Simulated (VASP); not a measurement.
# AgBr (Fm-3m) in VASP: further runs

The runs below take AgBr through elastic constants, with PBEsol.

Program: VASP 6.6.1. These are calculated values, not measurements. Logs are shortened: lines on timing, memory, paths and dates and some standing lists are left out, and cuts for length are marked.

**1. The cell of the first run**

It takes space group Fm-3m (No. 225, cubic). Conventional cell: a = 5.640 Å, b = 5.640 Å, c = 5.640 Å, α = 90.00°, β = 90.00°, γ = 90.00°. Ag (site symmetry m-3m) has 6 Br at 2.82 Å within 3.7 Å. Br (site symmetry m-3m) has 6 Ag at 2.82 Å within 3.7 Å.

**2. Elastic constants, PBEsol**

Contents of INCAR:

```
SYSTEM = AgBr
ALGO = Normal
EDIFF = 1E-8
ENCUT = 500
GGA = PS
GGA_COMPAT = .FALSE.
IBRION = 6
ISIF = 3
ISMEAR = 0
LASPH = .TRUE.
LCHARG = .FALSE.
LREAL = .FALSE.
LWAVE = .FALSE.
NELM = 120
NFREE = 2
NSW = 1
POTIM = 0.015
PREC = Accurate
SIGMA = 0.01
```

Contents of KPOINTS:

```
k-points
0
G
  8 8 8
  0 0 0
```

Contents of POSCAR:

```
AgBr
1.0
    0.0000000000      2.8202204415      2.8202204415
    2.8202204415      0.0000000000      2.8202204415
    2.8202204415      2.8202204415      0.0000000000
Ag Br
1 1
Direct
    0.0000000000      0.0000000000      0.0000000000
    0.5000000000      0.5000000000      0.5000000000
```

Potentials or basis: VASP PAW PBE potentials, release 64 (Ag, Br).

Started as:

```console
$ cat potpaw_PBE.64/Ag/POTCAR potpaw_PBE.64/Br/POTCAR > POTCAR
$ mpirun -np 1 vasp_std > vasp.out
```

OUTCAR:

```text
SYSTEM = AgBr
   EDIFF = 1E-8
   ENCUT = 500
   GGA = PS
   IBRION = 6
   ISIF = 3
   ISMEAR = 0
   LASPH = .TRUE.
   LREAL = .FALSE.
   NELM = 120
   NFREE = 2
   NSW = 1
   POTIM = 0.015
   PREC = Accurate

 ion  position               nearest neighbor table
   1  0.000  0.000  0.000-   2 2.82   2 2.82   2 2.82   2 2.82   2 2.82   2 2.82
   2  0.500  0.500  0.500-   1 2.82   1 2.82   1 2.82   1 2.82   1 2.82   1 2.82

  LATTYP: Found a face centered cubic cell.
 ALAT       =     5.6404408830

  Lattice vectors:

 A1 = (   0.0000000000,   2.8202204415,   2.8202204415)
 A2 = (   2.8202204415,   0.0000000000,   2.8202204415)
 A3 = (   2.8202204415,   2.8202204415,   0.0000000000)

Analysis of symmetry for initial positions (statically):
=====================================================================
 Subroutine PRICEL returns:
 Original cell was already a primitive cell.

 Routine SETGRP: Setting up the symmetry group for a
 face centered cubic supercell.

 Subroutine GETGRP returns: Found 48 space group operations
 (whereof 48 operations were pure point group operations)
 out of a pool of 48 trial point group operations.

The static configuration has the point symmetry O_h .

Analysis of symmetry for dynamics (positions and initial velocities):
=====================================================================
 Subroutine PRICEL returns:
 Original cell was already a primitive cell.

 Routine SETGRP: Setting up the symmetry group for a
 face centered cubic supercell.

 Subroutine GETGRP returns: Found 48 space group operations
 (whereof 48 operations were pure point group operations)
 out of a pool of 48 trial point group operations.

The dynamic configuration has the point symmetry O_h .

 Subroutine INISYM returns: Found 48 space group operations
 (whereof 48 operations are pure point group operations),
 and found     1 'primitive' translations

----------------------------------------------------------------------------------------

                                     Primitive cell

  volume of cell :      44.8621

  direct lattice vectors                    reciprocal lattice vectors
     0.000000000  2.820220442  2.820220442    -0.177291106  0.177291106  0.177291106
     2.820220442  0.000000000  2.820220442     0.177291106 -0.177291106  0.177291106
     2.820220442  2.820220442  0.000000000     0.177291106  0.177291106 -0.177291106

  length of vectors
     3.988393997  3.988393997  3.988393997     0.307077203  0.307077203  0.307077203

  position of ions in fractional coordinates (direct lattice)
     0.000000000  0.000000000  0.000000000
     0.500000000  0.500000000  0.500000000

  ion indices of the primitive-cell ions
   primitive index   ion index
                 1           1
                 2           2

----------------------------------------------------------------------------------------

 KPOINTS: k-points

Automatic generation of k-mesh.
 Grid dimensions read from file:
 generate k-points for:    8    8    8

 Generating k-lattice:

  Cartesian coordinates                     Fractional coordinates (reciprocal lattice)
    -0.022161388  0.022161388  0.022161388     0.125000000  0.000000000  0.000000000
     0.022161388 -0.022161388  0.022161388     0.000000000  0.125000000  0.000000000
     0.022161388  0.022161388 -0.022161388     0.000000000  0.000000000  0.125000000

  Length of vectors
     0.038384650  0.038384650  0.038384650

  Shift w.r.t. Gamma in fractional coordinates (k-lattice)
     0.000000000  0.000000000  0.000000000

 Subroutine IBZKPT returns following result:
 ===========================================

 Found     29 irreducible k-points:

 Following reciprocal coordinates:
            Coordinates               Weight
  0.000000  0.000000  0.000000      1.000000
  0.125000  0.000000  0.000000      8.000000
  0.250000  0.000000  0.000000      8.000000
  0.375000  0.000000  0.000000      8.000000
  0.500000  0.000000  0.000000      4.000000
  0.125000  0.125000  0.000000      6.000000
[... 59 lines left out ...]
  Fermi-wavevector in a.u.,A,eV,Ry     =   1.207460  2.281768 19.836732  1.457959
  Thomas-Fermi vector in A             =   2.343097
   LORBIT       =      0    0 simple, 1 ext, 2 COOP (PROOUT), +10 PAW based schemes
   GGA     = PS    functional components
   LHFCALC =     F    Hartree Fock is set to
   AEXX    =    0.0000 exact exchange contribution
   IVDW    =     0    specifies the selected vdW correction
   LEPSILON=     F    determine dielectric tensor
   LRPA    =     F    only Hartree local field effects (RPA)
 finite differences with symmetry
 non-spin polarized calculation
 Gauss-broadening in eV      SIGMA  =   0.01
  energy-cutoff  :      500.00
  volume of cell :       44.86
 maximum number of plane-waves:      1158
 NGX is ok and might be reduce to    30
   NGX = 15   NGY = 15   NGZ = 15

--------------------------------------- Ionic step        1  -------------------------------------------

 number of electron      17.9999997 magnetization

 Free energy of the ion-electron system (eV)
  ---------------------------------------------------
  ext. energy  EPLUGINS =         0.00000000
  ---------------------------------------------------
  free energy    TOTEN  =        -5.69581336 eV

  energy without entropy =       -5.69581336  energy(sigma->0) =       -5.69581336

------------------------ aborting loop because EDIFF is reached ----------------------------------------

  FORCE on cell =-STRESS in cart. coord.  units (eV):
  Direction    XX          YY          ZZ          XY          YZ          ZX
  --------------------------------------------------------------------------------------
  -------------------------------------------------------------------------------------
  Total        0.2674566      0.2674566      0.2674566      0.0000000     -0.0000000      0.0000000
  in kB        9.5517901      9.5517901      9.5517901      0.0000000     -0.0000000      0.0000000
  external PRESSURE =       9.5517901 kB  Pullay stress =       0.0000000 kB
[... 89 lines left out ...]
  FREE ENERGIE OF THE ION-ELECTRON SYSTEM (eV)
  ---------------------------------------------------
  free  energy   TOTEN  =        -5.6888563398 eV

  energy  without entropy=       -5.6888563398  energy(sigma->0) =       -5.68885634

[... ionic steps 4 to 14 ...]

--------------------------------------- Ionic step       15  -------------------------------------------

 number of electron      18.0000000 magnetization

------------------------ aborting loop because EDIFF is reached ----------------------------------------
[... 67 lines left out ...]
--------------------------------------- Ionic step       17  -------------------------------------------

 number of electron      17.9999996 magnetization

 Free energy of the ion-electron system (eV)
  ---------------------------------------------------
  ext. energy  EPLUGINS =         0.00000000
  ---------------------------------------------------
  free energy    TOTEN  =        -5.69564624 eV

  energy without entropy =       -5.69564624  energy(sigma->0) =       -5.69564624

 E-fermi :   4.2120     XC(G=0): -10.3561

 val. band max:        4.1665958367   @ k =   0.5000   0.0000   0.0000
 cond. band min:       4.6650237407   @ k =   0.0000   0.0000   0.0000
 fundamental gap:      0.4984279040
 Fermi energy:         4.2120452920

 k-point     1 :       0.0000    0.0000    0.0000
  band No.  band energies     occupation
      1     -11.3033      2.00000
      2       1.0980      2.00000
      3       1.0996      2.00000
      4       1.0996      2.00000
      5       1.1008      2.00000
      6       1.1019      2.00000
      7       2.0242      2.00000
      8       2.0242      2.00000
      9       2.0266      2.00000
     10       4.6650      0.00000
     11      13.9618      0.00000
     12      13.9620      0.00000
     13      13.9620      0.00000
[... 354 lines left out ...]
  band No.  band energies     occupation
      1     -10.7348      2.00000
      2      -1.1737      2.00000
      3      -0.3237      2.00000
      4      -0.2696      2.00000
      5       1.4038      2.00000
      6       1.4668      2.00000
      7       1.7707      2.00000
      8       2.8392      2.00000
      9       3.4643      2.00000
     10       8.6269      0.00000
     11       9.1726      0.00000
     12      11.8739      0.00000
     13      12.0274      0.00000

 [... further k-points ...]

------------------------ aborting loop because EDIFF is reached ----------------------------------------

  FORCE on cell =-STRESS in cart. coord.  units (eV):
  Direction    XX          YY          ZZ          XY          YZ          ZX
  --------------------------------------------------------------------------------------
  -------------------------------------------------------------------------------------
  Total        0.2713278      0.2674845      0.2674845     -0.0000000      0.0000000      0.0000000
  in kB        9.6900429      9.5527859      9.5527859     -0.0000000      0.0000000      0.0000000
  external PRESSURE =       9.5985382 kB  Pullay stress =       0.0000000 kB
[... 17 lines left out ...]
  FREE ENERGIE OF THE ION-ELECTRON SYSTEM (eV)
  ---------------------------------------------------
  free  energy   TOTEN  =        -5.6956462383 eV

  energy  without entropy=       -5.6956462383  energy(sigma->0) =       -5.69564624

 INTERNAL STRAIN TENSORS FROM STRAINED CELLS
 ============================================

 INTERNAL STRAIN TENSOR FOR ION    1 for displacements in x,y,z  (eV/Angst):
          X           Y           Z          XY          YZ          ZX
  --------------------------------------------------------------------------------
  x    -0.00000     0.00000     0.00000    -0.00000    -0.00000    -0.00000
  y     0.00000     0.00000     0.00000     0.00000    -0.00000     0.00000
  z     0.00000    -0.00000     0.00000    -0.00000     0.00000     0.00000

 INTERNAL STRAIN TENSORS FROM DISPLACED ATOMS
 ============================================

 INTERNAL STRAIN TENSOR FOR ION    1 for displacements in x,y,z  (eV/Angst):
          X           Y           Z          XY          YZ          ZX
  --------------------------------------------------------------------------------
  x     0.00000     0.00000     0.00000     0.00000     0.00000     0.00000
  y     0.00000     0.00000     0.00000     0.00000     0.00000     0.00000
  z     0.00000     0.00000     0.00000     0.00000     0.00000     0.00000

 INTERNAL STRAIN TENSOR FOR ION    2 for displacements in x,y,z  (eV/Angst):
          X           Y           Z          XY          YZ          ZX
  --------------------------------------------------------------------------------
  x     0.00000     0.00000     0.00000     0.00000     0.00000     0.00000
  y     0.00000     0.00000     0.00000     0.00000     0.00000     0.00000
  z     0.00000     0.00000     0.00000     0.00000     0.00000     0.00000

 Eigenvectors and eigenvalues of the dynamical matrix
 ----------------------------------------------------

   1 f  =    2.802037 THz    17.605715 2PiTHz   93.465880 cm-1    11.588287 meV
             X         Y         Z           dx          dy          dz
      0.000000  0.000000  0.000000     0.000000    0.650701    0.000000
      2.820220  2.820220  2.820220     0.000000   -0.759334    0.000000
[... 21 lines left out ...]
   6 f/i=    0.006024 THz     0.037852 2PiTHz    0.200949 cm-1     0.024914 meV
             X         Y         Z           dx          dy          dz
      0.000000  0.000000  0.000000     0.000000    0.000000    0.759334
      2.820220  2.820220  2.820220     0.000000    0.000000    0.650701

--------------------------------------------------------------------------------------------------------

 ELASTIC MODULI CONTR FROM IONIC RELAXATION (kBar)
 Direction    XX          YY          ZZ          XY          YZ          ZX
 --------------------------------------------------------------------------------
 XX           0.0000      0.0000      0.0000      0.0000      0.0000      0.0000
 YY           0.0000      0.0000      0.0000      0.0000      0.0000      0.0000
 ZZ           0.0000      0.0000      0.0000      0.0000      0.0000      0.0000
 XY           0.0000      0.0000      0.0000      0.0000      0.0000      0.0000
 YZ           0.0000      0.0000      0.0000      0.0000      0.0000      0.0000
 ZX           0.0000      0.0000      0.0000      0.0000      0.0000      0.0000
 --------------------------------------------------------------------------------

 TOTAL ELASTIC MODULI (kBar)
 Direction    XX          YY          ZZ          XY          YZ          ZX
 --------------------------------------------------------------------------------
 XX         866.9290    413.7382    413.7382     -0.0000      0.0000      0.0000
 YY         413.7382    866.9290    413.7382     -0.0000      0.0000     -0.0000
 ZZ         413.7382    413.7382    866.9290      0.0000     -0.0000     -0.0000
 XY          -0.0000     -0.0000      0.0000     63.2317      0.0000      0.0000
 YZ           0.0000      0.0000     -0.0000      0.0000     63.2317      0.0000
 ZX           0.0000     -0.0000     -0.0000      0.0000      0.0000     63.2317
 --------------------------------------------------------------------------------
```

Wall time 12 min (1 thread of Oxide Virtual Turin-like, shared host); peak memory 0.27 GiB.

Results:

```
Elastic constants C11, C12, C44                         : 88, 42, 6 GPa
Voigt bulk modulus                                      : 57 GPa
Highest phonon frequency at Γ, LO-TO splitting left out : 93 cm⁻¹
```

Phonon frequencies in cm⁻¹ (negative: imaginary):
| q point | frequencies |
| --- | --- |
| (0.000, 0.000, 0.000) | 0 0 0 93 93 93 |

Elastic tensor in Voigt notation (GPa, in the Cartesian axes of the cell as first typed):
```
88 42 42  0  0  0
42 88 42  0  0  0
42 42 88  0  0  0
 0  0  0  6  0  0
 0  0  0  0  6  0
 0  0  0  0  0  6
```

Clamped-ion elastic tensor (GPa):
```
88 42 42  0  0  0
42 88 42  0  0  0
42 42 88  0  0  0
 0  0  0  6  0  0
 0  0  0  0  6  0
 0  0  0  0  0  6
```

Note on the elastic constants: the cell is under a pressure of 0.96 GPa, the mean of the first three numbers on the first "in kB" line of OUTCAR. With IBRION = 6, VASP's tables follow a convention in which the nine constants of the upper-left block (C11, C12, …, C33) lack the cell's pressure, while stability, moduli and sound speeds follow from the slopes of stress against strain, which include it. So 0.96 GPa was added to those nine, and the others, such as C44, are unchanged. That makes C11 88 GPa in place of 87, and the Voigt bulk modulus 57 GPa in place of 56. The table in the OUTCAR excerpt is as VASP printed it.

Caveat: the PAW data sets were made with another functional, which shifts forces and pressure a little.

(Continued in part 2 of 2.)
